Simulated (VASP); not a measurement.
A run of VASP 6.6.1:

Contents of INCAR:

```
SYSTEM = Si31C32
PREC = Accurate
ENCUT = 520
EDIFF = 1E-7
ISMEAR = -1
SIGMA = 0.05
LREAL = Auto
LASPH = .TRUE.
NELM = 200
ALGO = Normal
ISIF = 2
LWAVE = .FALSE.
LCHARG = .FALSE.
ISPIN = 2
MAGMOM = 0 0 0 0 0 0 0 0 0 0 0 0 0 0 0 0 0 0 0 0 0 0 0 0 0 0 0 0 0 0 0 0 0 0 0 0 0 0 0.5 0 0.5 0 0 0 0 0 0 0 0 0.5 0 0 0 0 0 0 0 0 0 0.5 0 0 0
LORBIT = 11
GGA = PS
IBRION = 2
NSW = 100
EDIFFG = -0.03
NELECT = 250.0
GGA_COMPAT = .FALSE.
NELMIN = 4
NCORE = 4
```

Contents of KPOINTS:

```
regular mesh
0
G
  1 1 1
  0 0 0
```

The input POSCAR:

```
Si31C32
1.0
    8.7137060000      0.0000000000      0.0000000000
    0.0000000000      8.7137060000      0.0000000000
    0.0000000000      0.0000000000      8.7137060000
Si C
31 32
Direct
    0.9983030000      0.0029520000      0.0015420000
    0.0004390000      0.9984370000      0.5052010000
    0.9976880000      0.5010110000      0.9991740000
    0.0034050000      0.5006910000      0.5004920000
    0.5037010000      0.0015150000      0.0046240000
    0.4996250000      0.9968120000      0.4978600000
    0.5022470000      0.4964160000      0.9975030000
    0.2507360000      0.2515880000      0.0000250000
    0.2475240000      0.2483980000      0.5021600000
    0.2524140000      0.7492720000      0.0009400000
    0.2488570000      0.7515460000      0.4964040000
    0.7525800000      0.2500420000      0.9978960000
    0.7519460000      0.2504970000      0.4979540000
    0.7496090000      0.7495460000      0.9964600000
    0.7540190000      0.7508940000      0.4992960000
    0.2505520000      0.9952040000      0.2565870000
    0.2498420000      0.0009340000      0.7466590000
    0.2517260000      0.5020910000      0.2470900000
    0.2478980000      0.4973200000      0.7473560000
    0.7498540000      0.9985110000      0.2547350000
    0.7483770000      0.0033680000      0.7481070000
    0.7500790000      0.4990470000      0.2521410000
    0.7489120000      0.5038460000      0.7537840000
    0.0027110000      0.2534990000      0.2514630000
    0.0011280000      0.2519640000      0.7500890000
    0.9971590000      0.7509350000      0.2544470000
    0.0000160000      0.7489280000      0.7472310000
    0.4984930000      0.2515330000      0.2455480000
    0.4983920000      0.2521020000      0.7504430000
    0.4997560000      0.7475260000      0.2471520000
    0.5022820000      0.7485470000      0.7473180000
    0.1246830000      0.1231600000      0.1235360000
    0.1252330000      0.1262910000      0.6256310000
    0.1238530000      0.6249530000      0.1259760000
    0.1239370000      0.6238930000      0.6279330000
    0.6246960000      0.1288810000      0.1237960000
    0.6255140000      0.1233700000      0.6274610000
    0.6276190000      0.6257240000      0.1300820000
    0.6234850000      0.6218790000      0.6229760000
    0.3762470000      0.3783990000      0.1241340000
    0.3739830000      0.3726340000      0.6222470000
    0.3772530000      0.8718860000      0.1274560000
    0.3748570000      0.8738480000      0.6244670000
    0.8724520000      0.3723470000      0.1263260000
    0.8755620000      0.3743560000      0.6256360000
    0.8722200000      0.8755720000      0.1274750000
    0.8755880000      0.8723690000      0.6245630000
    0.3713160000      0.1218760000      0.3778040000
    0.3714140000      0.1254640000      0.8783540000
    0.3739690000      0.6226020000      0.3791300000
    0.3789230000      0.6270980000      0.8762380000
    0.8761610000      0.1252640000      0.3769750000
    0.8743340000      0.1215770000      0.8761020000
    0.8775140000      0.6250360000      0.3741700000
    0.8748790000      0.6278390000      0.8785710000
    0.1260830000      0.3739650000      0.3751000000
    0.1276040000      0.3749530000      0.8724000000
    0.1268810000      0.8768730000      0.3759770000
    0.1238850000      0.8749970000      0.8756090000
    0.6238610000      0.3758490000      0.3747890000
    0.6239110000      0.3761320000      0.8803830000
    0.6313690000      0.8714830000      0.3728380000
    0.6237890000      0.8743220000      0.8735460000
```

Potentials or basis: VASP PAW PBE potentials, release 64 (Si, C).

Command:

```bash
$ cat potpaw_PBE.64/Si/POTCAR potpaw_PBE.64/C/POTCAR > POTCAR
$ mpirun -np 4 vasp_gam > vasp.out
```

Hardware: 4 MPI ranks on Intel(R) Xeon(R) Platinum 8488C (Sapphire Rapids) (shared host).

Problem. How long does it take, and how much memory?

Solution. It took 20 min on 4 MPI ranks on Intel(R) Xeon(R) Platinum 8488C (Sapphire Rapids), on a shared host, peak memory 0.33 GiB a rank. Counts: scf iterations 143, k points 1, ion steps 14.
